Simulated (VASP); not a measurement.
Wanted: the native input for a VASP 6.6.1 run.

| Property | Result |
| --- | --- |
| Task | single point |
| Functional | PBE |
| Potentials or basis | VASP PAW PBE potentials, release 64 (In_d, Sb, As) |
| Cutoff | 520 eV |
| k mesh | 6 × 1 × 6 |
| Occupations | gaussian, width 0.1 eV |
| Spin | no spin polarisation |
| Dipole correction | no |
| Further INCAR settings | ALGO = Normal; EDIFF = 1e-06; NBANDS = 36 |

The structure of In3Sb2As lies in POSCAR:

```
In3Sb2As
1.0
    3.0136320762      0.0000000000      0.0000000000
    0.0000000000     18.3945659206      0.0000000000
    0.0000000000      0.0000000000      3.0110387580
In Sb As
3 2 1
Direct
    0.0000000000      0.0000000000     -0.1598524085
    0.0000000000      0.3400090507     -0.0908284918
    0.0000000000      0.6599909493     -0.0908284918
    0.0000000000      0.1698628381      0.8862775866
    0.0000000000      0.8301371619      0.8862775866
    0.0000000000      0.5000000000      0.8189542189
```

The input as run:

INCAR

```
SYSTEM = In3Sb2As
PREC = Accurate
ENCUT = 520
EDIFF = 1E-6
ISMEAR = 0
SIGMA = 0.1
LREAL = .FALSE.
LASPH = .TRUE.
NELM = 100
ALGO = Normal
ISIF = 2
LWAVE = .FALSE.
LCHARG = .FALSE.
GGA = PE
NBANDS = 36
```

KPOINTS

```
regular mesh
0
G
  6 1 6
  0 0 0
```

Potentials or basis: VASP PAW PBE potentials, release 64 (In_d, Sb, As).

The run is started by

```bash
$ cat potpaw_PBE.64/In_d/POTCAR potpaw_PBE.64/Sb/POTCAR potpaw_PBE.64/As/POTCAR > POTCAR
$ mpirun -np 1 vasp_std > vasp.out
```

It gave:

```yaml
Pressure: 0.1 GPa
Largest_force: 0.035 eV/Å
Band_gap_on_the_k_mesh: zero (bands 27 and 28 overlap by 4.82 eV)
```

Caveat: spin-orbit coupling is left out, which moves the levels of the heavy elements.

It took 43 s on 1 thread of Intel(R) Xeon(R) 6975P-C (Granite Rapids), with other jobs on the host, peak memory 0.32 GiB.
